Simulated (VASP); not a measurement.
## Ga16P16H (a cell with a defect): single point with PBE

System: Ga16P16H (a cell with a defect).

```
Ga P H
1.0
    -5.45162    5.45162   -5.45162
     5.45162    5.45162    5.45162
     5.45162   -5.45162   -5.45162
Ga P H
16 16 1
Direct
  0.00103 0.99501 0.99852
  0.99463 0.23677 0.73748
  0.00217 0.49701 0.50375
  0.00651 0.75082 0.25230
  0.25480 0.99859 0.75101
  0.25480 0.24434 0.50373
  0.25474 0.49712 0.31175
  0.25481 0.75714 0.99797
  0.50308 0.99911 0.50059
  0.50855 0.24880 0.25227
  0.51502 0.49695 0.99754
  0.50743 0.74964 0.75637
  0.75310 0.99532 0.24929
  0.75277 0.24322 0.99850
  0.75654 0.49701 0.75096
  0.75679 0.74522 0.50050
  0.00450 0.99634 0.75073
  0.00246 0.24466 0.49524
  0.99783 0.49704 0.25171
  0.00446 0.74733 0.00108
  0.25479 0.99685 0.50231
  0.25478 0.24015 0.25172
  0.25486 0.49688 0.96126
  0.25480 0.74925 0.74777
  0.50515 0.99769 0.25143
  0.50508 0.24666 0.00102
  0.50719 0.49700 0.74751
  0.51172 0.75398 0.50864
  0.75493 0.99714 0.00240
  0.75425 0.24674 0.75079
  0.75468 0.49700 0.50225
  0.75534 0.74729 0.25132
  0.25534 0.49588 0.11167
```

```
Program             : VASP 6.6.1
Task                : single point
Functional          : PBE
Potentials or basis : VASP PAW PBE potentials, release 64 (Ga_d, P, H)
Cutoff              : 400 eV
k mesh              : 1 × 1 × 1, shifted
Occupations         : fermi-dirac, width 0.01 eV
Spin                : no spin polarisation
```

```yaml
Largest_force: 0.042 eV/Å
```

Forces on the atoms (eV/Å):
```
Ga   0.000 -0.002  0.003
Ga  -0.003 -0.001  0.003
Ga   0.001  0.000  0.001
Ga   0.002  0.002  0.002
Ga  -0.001  0.000  0.001
Ga  -0.001 -0.001  0.000
Ga   0.000 -0.001 -0.003
Ga  -0.001  0.005  0.002
Ga   0.003  0.001  0.003
Ga  -0.001  0.002 -0.001
Ga  -0.002  0.003 -0.002
Ga   0.002  0.001 -0.002
Ga   0.001  0.000  0.001
Ga  -0.001 -0.003  0.001
Ga   0.000  0.000  0.002
Ga  -0.002  0.001 -0.002
P    0.000  0.001 -0.001
P    0.002 -0.001 -0.003
P   -0.001  0.001 -0.003
P   -0.002 -0.001 -0.003
P    0.000 -0.001 -0.002
P    0.006  0.002  0.002
P    0.022 -0.021 -0.021
P    0.000 -0.002 -0.003
P   -0.001 -0.001 -0.001
P    0.000  0.001  0.001
P    0.003 -0.003  0.001
P   -0.001 -0.006  0.001
P    0.000  0.000 -0.001
P    0.000  0.001 -0.002
P    0.000 -0.001  0.000
P   -0.001 -0.001  0.001
H   -0.023  0.025  0.026
```

Levels at points of the mesh, in eV from the Fermi level:
```
           k point  band 142  band 143  band 144  band 145  band 146  band 147
(0.25, 0.25, 0.25)     -0.27     -0.26     -0.26      1.83      2.27      2.48
```

Run time: 7.2 min on 1 thread of Intel Xeon 8481C, on a shared host, peak memory 0.59 GiB.

Caveat: the k points lie up to 0.81 Å⁻¹ apart, too coarse for converged energies, forces and pressures; the cell carries a net charge on a neutralising background, which shifts energy and pressure; the cell is charged against a uniform background, so pressure and absolute levels hang on convention.
